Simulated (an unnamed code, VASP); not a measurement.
**I: VASP beside the unnamed code**

```xyz
2
Lattice="0.0000 3.4898 3.4898 3.4898 0.0000 3.4898 3.4898 3.4898 0.0000" Properties=species:S:1:pos:R:3 pbc="T T T"
I    -0.8724   -0.8724   -0.8724
I     0.8724    0.8724    0.8724
```

Alike in both runs: task relaxation of cell and atoms; functional PBE; k mesh 10 × 10 × 10; occupations fermi-dirac, width 0.1 eV; no spin polarisation.

|  | VASP | unnamed code |
| --- | --- | --- |
| version | VASP 6.6.1 | unnamed code |
| potentials or method | VASP PAW PBE potentials, release 64 (I) | PAW with the unnamed code's default frozen-core files, scalar-relativistic |
| plane-wave cutoff (eV) | 600 | 420 |
| valence electrons in the cell | 14 | 34 |

VASP gave:

```
relaxed volume (Å³/atom)                                     : 61.15
relaxed cell length with the largest relative difference (Å) : 5.572
```

Q: Estimate the unnamed code's values.

A: Relaxed volume (Å³/atom): 61.10; relaxed cell length with the largest relative difference (Å): 5.570.

VASP's potentials hold 14 valence electrons a cell and the unnamed code's 34, so a difference there can come from the potentials and not from the codes.

Spin-orbit coupling is off throughout. Noted on VASP's run: the volume moved by over 15 %.

Run times:

|  | VASP | unnamed code |
| --- | --- | --- |
| wall time | not given | 55 s |
| run on | 1 core | 1 thread |
| processor | AMD EPYC 9R45 (Zen 5) | Arm Neoverse V1 |
| launch command | `mpirun -np 1 vasp_std > vasp.out` | `dft run input.yaml --threads 1 --pin off --max-ram 2048MiB --backend cpu --events-out ev --progress --plain --runs-dir out` |

Each time is that of a single run on a shared host, so it is rough. The unnamed code's time covers its whole relaxation, of 9 steps. The unnamed code was a development build. These times show the scale of the cost.
